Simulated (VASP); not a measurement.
Set up this calculation in VASP 6.6.1, as the native input.

| Quantity | Value |
| --- | --- |
| Task | single point |
| Functional | PBE |
| Potentials or basis | VASP PAW PBE potentials, release 64 (Si, Sb, Se) |
| Cutoff | 500 eV |
| k mesh | 4 × 4 × 4 |
| Occupations | gaussian, width 0.2 eV |
| Spin | no spin polarisation |
| Dipole correction | no |
| Further INCAR settings | ALGO = Normal; EDIFF = 1e-06; NBANDS = 24 |

The structure of SiSbSe lies in POSCAR:

```
SiSbSe
1.0
    2.6459941675      1.5276654449      5.6525862573
   -2.6459941675      1.5276654449      5.6525862573
    0.0000000000     -3.0553308897      5.6525862573
Si Sb Se
2 2 2
Direct
    0.8395903102      0.8395903102      0.8395903102
    0.1604096898      0.1604096898      0.1604096898
    0.3251693879      0.3251693879      0.3251693879
    0.6748306121      0.6748306121      0.6748306121
    0.0000000000      0.0000000000      0.0000000000
    0.5000000000      0.5000000000      0.5000000000
```

The cell was generated, and may not be a known phase.

These files were run (other wordings do the same):

INCAR

```
SYSTEM = SiSbSe
PREC     = Accurate       ! precision mode
ENCUT    = 500            ! plane-wave cutoff, eV
EDIFF    = 1E-6           ! SCF threshold, eV
ISMEAR   = 0              ! smearing method
SIGMA    = 0.2            ! smearing width, eV
LREAL    = .FALSE.        ! projectors in reciprocal space
LASPH    = .TRUE.         ! aspherical terms in the spheres
NELM     = 120            ! most SCF steps
ALGO     = Normal         ! electronic algorithm
ISIF     = 2              ! what is computed and relaxed
LWAVE    = .FALSE.        ! write WAVECAR
LCHARG   = .TRUE.         ! write CHGCAR
GGA      = PE             ! functional
LELF     = .TRUE.         ! ELF
LVHAR    = .TRUE.       
NBANDS   = 24             ! bands
GGA_COMPAT= .FALSE.
```

KPOINTS

```
regular mesh
0
G
  4 4 4
  0 0 0
```

Potentials or basis: VASP PAW PBE potentials, release 64 (Si, Sb, Se).

Launch:

```sh
$ cat potpaw_PBE.64/Si/POTCAR potpaw_PBE.64/Sb/POTCAR potpaw_PBE.64/Se/POTCAR > POTCAR
$ mpirun -np 1 vasp_std > vasp.out
```

It gave:

The pressure is 0.0 GPa and the largest force is 0.010 eV/Å. The band gap on the k mesh is zero (bands 15 and 16 overlap by 1.84 eV).

Caveat: spin-orbit coupling is left out, which moves the levels of the heavy elements.

It took 63 s on 1 thread of Intel Xeon 8481C (shared host), peak memory 0.32 GiB.
